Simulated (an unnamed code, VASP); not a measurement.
**Co: VASP beside the unnamed code**

File INCAR:

```
SYSTEM = Co
PREC = Accurate
ENCUT = 690
EDIFF = 1E-6
ISMEAR = 0
SIGMA = 0.1
LREAL = .FALSE.
LASPH = .TRUE.
NELM = 200
ALGO = Normal
ISIF = 2
LWAVE = .FALSE.
LCHARG = .FALSE.
ISPIN = 2
MAGMOM = 1.83 1.83
LORBIT = 11
LMAXMIX = 4
GGA = RP
NBANDS = 28
GGA_COMPAT = .FALSE.
```

KPOINTS

```
Automatic mesh
0
G
  3 3 2
  0 0 0
```

The input POSCAR:

```
Co
1.0
    2.4719999032      0.0000000000      0.0000000000
   -1.2359999516      2.1408147143      0.0000000000
    0.0000000000      0.0000000000      4.0211440800
Co
2
Direct
    0.3333333333      0.6666666667      0.2500000000
    0.6666666667      0.3333333333      0.7500000000
```

Input for the unnamed code:

```yaml
crystal:
  lattice:
    - [2.4719999032, 0.0, 0.0]
    - [-1.2359999516, 2.1408147143, 0.0]
    - [0.0, 0.0, 4.02114408]
  atoms:
    - { symbol: Co, position: [0.3333333333, 0.6666666667, 0.25], spin: 1.83 }
    - { symbol: Co, position: [0.6666666667, 0.3333333333, 0.75], spin: 1.83 }
basis:
  ecutwfc: 420
kpoints:
  mp_grid: { grid: [3, 3, 2] }
hamiltonian:
  xc: rpbe
scf:
  occupations: { method: gaussian, width: 0.1 }
  lower_state_search: "off"
  n_extra_bands: 12
  mixing: { ndim: 3, preconditioner: kerker_dos, globalisation: backtrack }
  initial_density: { chi_scale: 0, normalization: atom }
  convergence: { dr2_threshold: "1e-5 eV" }
  max_iter: 61
output:
  forces: true
  stress: true
  eigenvalues: true
  populations: true
magnetization:
  spin_polarized: true
```

Alike in both runs: task single point; functional RPBE; k mesh 3 × 3 × 2; occupations gaussian, width 0.1 eV; collinear spin.

|  | VASP | unnamed code |
| --- | --- | --- |
| version | VASP 6.6.1 | unnamed code |
| potentials or method | VASP PAW PBE potentials, release 64 (Co_sv) | scalar-relativistic, plane waves, PAW |
| plane-wave cutoff (eV) | 690 | 420 |
| valence electrons in the cell | 34 | 34 |

VASP gave:

```
gap on the k mesh at the Fermi level (eV)                     : none
pressure (GPa)                                                : 11.0
traceless stress, the component that is largest in VASP (GPa) : -10.96
net moment per atom (μB)                                      : 1.53
size of the moment on the site where the two differ most (μB) : 1.62
```

Problem. Which values does the unnamed code return?

Solution. gap on the k mesh at the Fermi level (eV): none; pressure (GPa): 12.4; traceless stress, the component that is largest in VASP (GPa): -10.64; net moment per atom (μB): 1.53; size of the moment on the site where the two differ most (μB): 1.62.

VASP's potentials were made for PBE, not for RPBE. Site moments also hang on the region over which each program counts them. A gap of «none» marks a metal or a gap that the smearing closes. The unnamed code's warnings: force scf threshold loose, stability check not made, stress scf threshold loose.

The k mesh is coarse, so the values compare programs but aren't converged.

Cost of the runs:

- unnamed code: 5.8 s of wall time on 1 thread (processor not recorded), started by `dft run input.yaml --threads 1 --pin off --max-ram 1331MiB --backend cpu --events-out ev --progress --plain --runs-dir out`.

Each time is that of a single run on a host shared with other jobs, which can slow it. A run may also have computed things that aren't shown. The unnamed code was a development build. These times show the scale of the cost.
